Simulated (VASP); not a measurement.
The system is Be3P3Pd.

```
Be P Pd
1.0
     4.55614    0.00000    0.00000
     0.00000    4.55614    0.00000
     0.00000    0.00000    4.55614
Be P Pd
3 3 1
Direct
  0.00000 0.50000 0.50000
  0.50000 0.00000 0.50000
  0.50000 0.50000 0.00000
  0.50000 0.00000 0.00000
  0.00000 0.50000 0.00000
  0.00000 0.00000 0.50000
  0.00000 0.00000 0.00000
```

The cell was generated, and may not be a known phase.

| Quantity | Value |
| --- | --- |
| Program | VASP 6.6.1 |
| Task | relaxation of cell and atoms |
| Functional | PBE |
| Potentials or basis | VASP PAW PBE potentials, release 64 (Be, P, Pd) |
| Cutoff | 600 eV |
| k mesh | 4 × 4 × 4 |
| Occupations | gaussian, width 0.1 eV |
| Spin | no spin polarisation |

At the start: pressure 16.4 GPa; volume 13.51 Å³/atom.

Task: How do energy, volume and symmetry change on relaxing?

Result: Over 3 steps the energy falls by 81.7 meV/atom and the volume is 15.29 Å³/atom (+13.2 %); space group Pm-3m (No. 221, to 0.1 Å) before and after.

The path:
| step | energy change (eV) | largest force (eV/Å) | pressure (GPa) | volume (Å³) |
| --- | --- | --- | --- | --- |
| 1 | 0.0000 | 0.0000 | 16.37 | 94.58 |
| 2 | -0.4157 | 0.0000 | -6.13 | 114.76 |
| 3 | -0.5719 | 0.0000 | 0.02 | 107.04 |

Final structure:
```
Be P Pd
1.0
     4.74802    0.00000    0.00000
     0.00000    4.74802    0.00000
     0.00000    0.00000    4.74802
Be P Pd
3 3 1
Direct
  0.00000 0.50000 0.50000
  0.50000 0.00000 0.50000
  0.50000 0.50000 0.00000
  0.50000 0.00000 0.00000
  0.00000 0.50000 0.00000
  0.00000 0.00000 0.50000
  0.00000 0.00000 0.00000
```

Caveat: an odd number of electrons without spin polarisation forces a metal; a magnetic or distorted state may lie lower.

The PBE cell relaxation behind this (7 atoms in its input) needed 69 s (wall time) on one MPI rank of Intel Xeon 8481C. Launch command: `mpirun -np 1 vasp_std > vasp.out`. The host was shared with other jobs, which can slow a run.
